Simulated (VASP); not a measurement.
# Si2P3 (Pm-3m) in VASP: further runs

The runs below take Si2P3 through relaxation of cell and atoms, with PBE.

Program: VASP 6.6.1. These are calculated values, not measurements. Logs are shortened: lines on timing, memory, paths and dates and some standing lists are left out, and cuts for length are marked.

## Step 1: The cell of the first run

It takes space group Pm-3m (No. 221, cubic). Conventional cell: a = 4.761 Å, b = 4.761 Å, c = 4.761 Å, α = 90.00°, β = 90.00°, γ = 90.00°. Within 3.1 Å of Si (site symmetry m-3m) lie 6 P at 2.38 Å. Within 4.4 Å of Si (site symmetry m-3m) lie 12 P at 3.37 Å and 8 Si at 4.12 Å. Within 3.1 Å of P (site symmetry 4/mmm) lie 2 Si at 2.38 Å.

The cell was generated, and may not be a known phase.

## Step 2: Relaxation of cell and atoms, PBE

INCAR reads:

```
SYSTEM = Si2P3
  PREC = Accurate
  ENCUT = 600
  EDIFF = 1E-6
  ISMEAR = 0
  SIGMA = 0.1
  LREAL = .False.
  LASPH = .True.
  NELM = 80
  ALGO = Normal
  ISIF = 3
  LWAVE = .False.
  LCHARG = .False.
  GGA = PE
  IBRION = 2
  NSW = 90
  EDIFFG = -0.04
```

KPOINTS reads:

```
Automatic mesh
0
Gamma
  4 4 4
  0 0 0
```

POSCAR reads:

```
Si2P3
1.0
    4.7607314800      0.0000000000      0.0000000000
    0.0000000000      4.7607314800      0.0000000000
    0.0000000000      0.0000000000      4.7607314800
Si P
2 3
Direct
    0.0000000000      0.0000000000      0.0000000000
    0.5000000000      0.5000000000      0.5000000000
    0.5000000000      0.0000000000      0.0000000000
    0.0000000000      0.5000000000      0.0000000000
    0.0000000000      0.0000000000      0.5000000000
```

Potentials or basis: VASP PAW PBE potentials, release 64 (Si, P).

Command:

```console
$ cat potpaw_PBE.64/Si/POTCAR potpaw_PBE.64/P/POTCAR > POTCAR
$ mpirun -np 1 vasp_std > vasp.out
```

OUTCAR:

```text
SYSTEM = Si2P3
   PREC = Accurate
   ENCUT = 600
   EDIFF = 1E-6
   ISMEAR = 0
   LREAL = .False.
   LASPH = .True.
   NELM = 80
   ISIF = 3
   GGA = PE
   IBRION = 2
   NSW = 90
   EDIFFG = -0.04

 ion  position               nearest neighbor table
   1  0.000  0.000  0.000-   3 2.38   4 2.38   5 2.38   5 2.38   4 2.38   3 2.38
   2  0.500  0.500  0.500-
   3  0.500  0.000  0.000-   1 2.38   1 2.38
   4  0.000  0.500  0.000-   1 2.38   1 2.38
   5  0.000  0.000  0.500-   1 2.38   1 2.38

  LATTYP: Found a simple cubic cell.
 ALAT       =     4.7607314800

  Lattice vectors:

 A1 = (   4.7607314800,   0.0000000000,   0.0000000000)
 A2 = (   0.0000000000,   4.7607314800,   0.0000000000)
 A3 = (   0.0000000000,   0.0000000000,   4.7607314800)

Analysis of symmetry for initial positions (statically):
=====================================================================
 Subroutine PRICEL returns:
 Original cell was already a primitive cell.

 Routine SETGRP: Setting up the symmetry group for a
 simple cubic supercell.

 Subroutine GETGRP returns: Found 48 space group operations
 (whereof 48 operations were pure point group operations)
 out of a pool of 48 trial point group operations.

The static configuration has the point symmetry O_h .

Analysis of symmetry for dynamics (positions and initial velocities):
=====================================================================
 Subroutine PRICEL returns:
 Original cell was already a primitive cell.

 Routine SETGRP: Setting up the symmetry group for a
 simple cubic supercell.

 Subroutine GETGRP returns: Found 48 space group operations
 (whereof 48 operations were pure point group operations)
 out of a pool of 48 trial point group operations.

The dynamic configuration has the point symmetry O_h .

 Subroutine INISYM returns: Found 48 space group operations
 (whereof 48 operations are pure point group operations),
 and found     1 'primitive' translations

----------------------------------------------------------------------------------------

                                     Primitive cell

  volume of cell :     107.8999

  direct lattice vectors                    reciprocal lattice vectors
     4.760731480  0.000000000  0.000000000     0.210051754  0.000000000  0.000000000
     0.000000000  4.760731480  0.000000000     0.000000000  0.210051754  0.000000000
     0.000000000  0.000000000  4.760731480     0.000000000  0.000000000  0.210051754

  length of vectors
     4.760731480  4.760731480  4.760731480     0.210051754  0.210051754  0.210051754

  position of ions in fractional coordinates (direct lattice)
     0.000000000  0.000000000  0.000000000
     0.500000000  0.500000000  0.500000000
     0.500000000  0.000000000  0.000000000
     0.000000000  0.500000000  0.000000000
     0.000000000  0.000000000  0.500000000

  ion indices of the primitive-cell ions
   primitive index   ion index
                 1           1
                 2           2
                 3           3
                 4           4
                 5           5

----------------------------------------------------------------------------------------

 KPOINTS: Automatic mesh

Automatic generation of k-mesh.
 Grid dimensions read from file:
 generate k-points for:    4    4    4

 Generating k-lattice:

  Cartesian coordinates                     Fractional coordinates (reciprocal lattice)
     0.052512939  0.000000000  0.000000000     0.250000000  0.000000000  0.000000000
     0.000000000  0.052512939  0.000000000     0.000000000  0.250000000  0.000000000
     0.000000000  0.000000000  0.052512939     0.000000000  0.000000000  0.250000000

  Length of vectors
     0.052512939  0.052512939  0.052512939

  Shift w.r.t. Gamma in fractional coordinates (k-lattice)
     0.000000000  0.000000000  0.000000000

 Subroutine IBZKPT returns following result:
 ===========================================

 Found     10 irreducible k-points:

 Following reciprocal coordinates:
            Coordinates               Weight
  0.000000  0.000000  0.000000      1.000000
  0.250000  0.000000  0.000000      6.000000
  0.500000  0.000000  0.000000      3.000000
  0.250000  0.250000  0.000000     12.000000
  0.500000  0.250000  0.000000     12.000000
  0.500000  0.500000  0.000000      3.000000
  0.250000  0.250000  0.250000      8.000000
  0.500000  0.250000  0.250000     12.000000
  0.500000  0.500000  0.250000      6.000000
  0.500000  0.500000  0.500000      1.000000
   k-points           NKPTS =     10   k-points in BZ     NKDIM =     10   number of bands    NBANDS=     15
   number of dos      NEDOS =    301   number of ions     NIONS =      5
   total plane-waves  NPLWV =  64000
   dimension x,y,z NGX =    40 NGY =   40 NGZ =   40
   dimension x,y,z NGXF=    80 NGYF=   80 NGZF=   80
   ions per type =               2   3
   NGX,Y,Z   is equivalent  to a cutoff of  13.97, 13.97, 13.97 a.u.
   NGXF,Y,Z  is equivalent  to a cutoff of  27.94, 27.94, 27.94 a.u.
 SYSTEM =  Si2P3
   PREC   = accura    normal or accurate (medium, high low for compatibility)
   ISTART =      0    job   : 0-new  1-cont  2-samecut
   ICHARG =      2    charge: 1-file 2-atom 10-const
   ISPIN  =      1    spin polarized calculation?
   LNONCOLLINEAR =      F non collinear calculations
   LSORBIT =      F    spin-orbit coupling
   LASPH  =      T    aspherical Exc in radial PAW
   ENCUT  =  600.0 eV  44.10 Ry    6.64 a.u.   9.51  9.51  9.51*2*pi/ulx,y,z
   NELM   =     80;   NELMIN=  2; NELMDL= -5     # of ELM steps
   EDIFF  = 0.1E-05   stopping-criterion for ELM
   LREAL  =      F    real-space projection
   EDIFFG = -.4E-01   stopping-criterion for IOM
   NSW    =     90    number of steps for IOM
   IBRION =      2    ionic relax: 0-MD 1-quasi-New 2-CG
   NFREE  =      1    steps in history (QN), initial steepest desc. (CG)
   ISIF   =      3    stress and relaxation
   ISYM   =      2    0-nonsym 1-usesym 2-fastsym
   POTIM  = 0.5000    time-step for ionic-motion
   TEBEG  =    0.0;   TEEND  =   0.0 temperature during run
   PSTRESS=    0.0 pullay stress
   NELECT =      23.0000    total number of electrons
   NUPDOWN=      -1.0000    fix difference up-down
   EMIN   =  10.00;   EMAX   =-10.00  energy-range for DOS
   EFERMI =   0.00;   METHOD = LEGACY
   ISMEAR =     0;   SIGMA  =   0.10  broadening in eV -4-tet -1-fermi 0-gaus
   EFERMI_NEDOS =   21; number of points for ismear=-14 and -15
   IALGO  =     38    algorithm
   IMIX   =      4    mixing-type and parameters
     AMIX     =   0.40;   BMIX     =  1.00
     AMIX_MAG =   1.60;   BMIX_MAG =  1.00
  volume/ion in A,a.u.               =      21.58       145.63
  Fermi-wavevector in a.u.,A,eV,Ry     =   0.977936  1.848031 13.012051  0.956359
  Thomas-Fermi vector in A             =   2.108672
   LORBIT       =      0    0 simple, 1 ext, 2 COOP (PROOUT), +10 PAW based schemes
   GGA     = PE    functional components
   LHFCALC =     F    Hartree Fock is set to
   AEXX    =    0.0000 exact exchange contribution
   IVDW    =     0    specifies the selected vdW correction
   LEPSILON=     F    determine dielectric tensor
   LRPA    =     F    only Hartree local field effects (RPA)
 conjugate gradient relaxation of ions
 non-spin polarized calculation
 Gauss-broadening in eV      SIGMA  =   0.10
  energy-cutoff  :      600.00
  volume of cell :      107.90
 maximum number of plane-waves:      3695
 NGX is ok and might be reduce to    40

--------------------------------------- Ionic step        1  -------------------------------------------

 number of electron      22.9999999 magnetization

 Free energy of the ion-electron system (eV)
  ---------------------------------------------------
  ext. energy  EPLUGINS =         0.00000000
  ---------------------------------------------------
  free energy    TOTEN  =       -22.23843660 eV

  energy without entropy =      -22.22712897  energy(sigma->0) =      -22.23278279

 E-fermi :   4.9237     XC(G=0):  -9.5253

 val. band max:        4.9229090387   @ k =   0.0000   0.0000   0.0000
 cond. band min:       5.0568467563   @ k =   0.5000   0.0000   0.0000
 fundamental gap:      0.1339377177
 Fermi energy:         4.9236820165

 k-point     1 :       0.0000    0.0000    0.0000
  band No.  band energies     occupation
      1      -8.2241      2.00000
      2      -3.8823      2.00000
      3      -3.8823      2.00000
      4      -1.5813      2.00000
      5      -0.6348      2.00000
      6      -0.6348      2.00000
      7      -0.6348      2.00000
      8       2.9405      2.00000
      9       4.1388      2.00000
     10       4.1388      2.00000
     11       4.1388      2.00000
     12       4.9229      1.00872
     13       4.9229      1.00872
     14       4.9229      1.00872
     15       8.3683      0.00000
[... 221 lines left out ...]
 POSITION                                       TOTAL-FORCE (eV/Angst)
 -----------------------------------------------------------------------------------
      0.00000      0.00000      0.00000         0.000000      0.000000      0.000000
      2.23252      2.23252      2.23252        -0.000000     -0.000000      0.000000
      2.23252      0.00000      0.00000         0.000000      0.000000      0.000000
     -0.00000      2.23252      0.00000         0.000000      0.000000      0.000000
     -0.00000     -0.00000      2.23252         0.000000     -0.000000      0.000000
 -----------------------------------------------------------------------------------
    total drift:                                0.000000      0.000000     -0.000000

  FREE ENERGIE OF THE ION-ELECTRON SYSTEM (eV)
  ---------------------------------------------------
  free  energy   TOTEN  =       -22.8351987487 eV

  energy  without entropy=      -22.8255224261  energy(sigma->0) =      -22.83036059

--------------------------------------- Ionic step        3  -------------------------------------------

 number of electron      22.9999998 magnetization

 Free energy of the ion-electron system (eV)
  ---------------------------------------------------
  ext. energy  EPLUGINS =         0.00000000
  ---------------------------------------------------
  free energy    TOTEN  =       -22.84067374 eV

  energy without entropy =      -22.83011310  energy(sigma->0) =      -22.83539342

 E-fermi :   6.7837     XC(G=0): -10.2429

 val. band max:        6.7457828491   @ k =   0.0000   0.0000   0.0000
 cond. band min:       6.8073518010   @ k =   0.5000   0.0000   0.0000
 fundamental gap:      0.0615689519
 Fermi energy:         6.7836808213

 k-point     1 :       0.0000    0.0000    0.0000
  band No.  band energies     occupation
      1      -7.6847      2.00000
      2      -2.1567      2.00000
      3      -2.1567      2.00000
      4       0.1400      2.00000
      5       0.2465      2.00000
      6       0.2465      2.00000
      7       0.2465      2.00000
      8       5.8829      2.00000
      9       5.8829      2.00000
     10       5.8829      2.00000
     11       6.0109      2.00000
     12       6.7458      1.40801
     13       6.7458      1.40801
     14       6.7458      1.40801
     15      10.1933      0.00000
[... 182 lines left out ...]
 POSITION                                       TOTAL-FORCE (eV/Angst)
 -----------------------------------------------------------------------------------
      0.00000      0.00000      0.00000         0.000000      0.000000      0.000000
      2.24397      2.24397      2.24397        -0.000000     -0.000000      0.000000
      2.24397      0.00000      0.00000         0.000000      0.000000      0.000000
     -0.00000      2.24397      0.00000         0.000000      0.000000      0.000000
     -0.00000     -0.00000      2.24397         0.000000     -0.000000      0.000000
 -----------------------------------------------------------------------------------
    total drift:                                0.000000      0.000000     -0.000000

  FREE ENERGIE OF THE ION-ELECTRON SYSTEM (eV)
  ---------------------------------------------------
  free  energy   TOTEN  =       -22.8406737393 eV

  energy  without entropy=      -22.8301130956  energy(sigma->0) =      -22.83539342

 reached required accuracy - stopping structural energy minimisation
```

It took 48 s on 1 thread of Intel Xeon Platinum 8259CL at 2.50GHz (Skylake/Cascade Lake), shared host; peak memory 0.23 GiB.

Results:

```
Free energy                           : -22.8407 eV
Relaxed volume                        : 18.08 Å³/atom
Relaxed cell                          : a = 4.488 Å, b = 4.488 Å, c = 4.488 Å, α = 90.00°, β = 90.00°, γ = 90.00°
Space group after relaxing (to 0.1 Å) : Pm-3m (No. 221)
Energy gained by relaxing             : 120.4 meV/atom
Ionic steps                           : 3
Pressure after relaxing               : 0.1 GPa
Band gap on the k mesh                : zero (an odd number of electrons rules out a gap without spin polarisation)
```

Step by step:
```tsv
step	energy change (eV)	largest force (eV/Å)	pressure (GPa)	volume (Å³)
1	0.0000	0.0000	-9.56	107.90
2	-0.5968	0.0000	1.25	89.02
3	-0.6022	0.0000	0.05	90.39
```

Final structure:
```xyz
5
Lattice="4.4879 0.0000 0.0000 0.0000 4.4879 0.0000 0.0000 0.0000 4.4879" Properties=species:S:1:pos:R:3 pbc="T T T"
Si    0.0000    0.0000    0.0000
Si    2.2440    2.2440    2.2440
P     2.2440    0.0000    0.0000
P     0.0000    2.2440    0.0000
P     0.0000    0.0000    2.2440
```

Caveat: the volume moved by over 15 % at a fixed basis, so the end points are rough; an odd number of electrons without spin polarisation forces a metal; a magnetic or distorted state may lie lower.

## Step 3: Relaxation of cell and atoms, PBE

This run uses another cell than the first one, of 18.12 Å³/atom.

INCAR reads:

```
PREC = Accurate ; ENCUT = 600
EDIFF = 1E-6 ; ISMEAR = 0
SIGMA = 0.1 ; LREAL = False
LASPH = True ; NELM = 80
ALGO = Normal ; ISIF = 3
LWAVE = False ; LCHARG = False
GGA = PE ; IBRION = 2
NSW = 100 ; EDIFFG = -0.01
```

KPOINTS reads:

```
Automatic mesh
0
Gamma
  8 8 8
```

POSCAR, as its differences from that of step 2:

```diff
@@ -2,5 +2,5 @@
 1.0
-    4.7607314800      0.0000000000      0.0000000000
-    0.0000000000      4.7607314800      0.0000000000
-    0.0000000000      0.0000000000      4.7607314800
+    4.4914378378      0.0000000000      0.0000000000
+    0.0000000000      4.4914378378      0.0000000000
+    0.0000000000      0.0000000000      4.4914378378
 Si P
```

Potentials or basis: VASP PAW PBE potentials, release 64 (Si, P).

Command:

```console
$ cat potpaw_PBE.64/Si/POTCAR potpaw_PBE.64/P/POTCAR > POTCAR
$ mpirun -np 1 vasp_std > vasp.out
```

Run time: 38 s. Hardware: 1 thread of Intel Xeon Platinum 8259CL at 2.50GHz (Skylake/Cascade Lake), shared host; peak memory 0.22 GiB.

The run converged. Its results:

```
Free energy             : -22.6220 eV
Pressure after relaxing : -0.1 GPa
Band gap on the k mesh  : zero (an odd number of electrons rules out a gap without spin polarisation)
```

Final structure:
```
CELL_PARAMETERS angstrom
4.49144 0.00000 0.00000
0.00000 4.49144 0.00000
0.00000 0.00000 4.49144
ATOMIC_POSITIONS crystal
Si 0.00000 0.00000 0.00000
Si 0.50000 0.50000 0.50000
P 0.50000 0.00000 0.00000
P 0.00000 0.50000 0.00000
P 0.00000 0.00000 0.50000
```

Levels at points of the mesh, in eV from the Fermi level:
```
           k point  band 10  band 11  band 12  band 13  band 14  band 15
(0.00, 0.00, 0.00)    -0.78    -0.68     0.12     0.12     0.12     3.54
(0.50, 0.00, 0.00)    -1.31     0.16     0.28     0.31     0.31     2.61
(0.50, 0.50, 0.00)    -1.81    -1.81    -0.27     0.16     2.09     2.09
(0.50, 0.50, 0.50)    -0.17     2.52     2.52     2.52     3.26     3.26
```

Caveat: the relaxation stopped at its first step, so nothing moved; an odd number of electrons without spin polarisation forces a metal; a magnetic or distorted state may lie lower.

The gap in the log of VASP goes by the Fermi energy; the results here count the filled bands.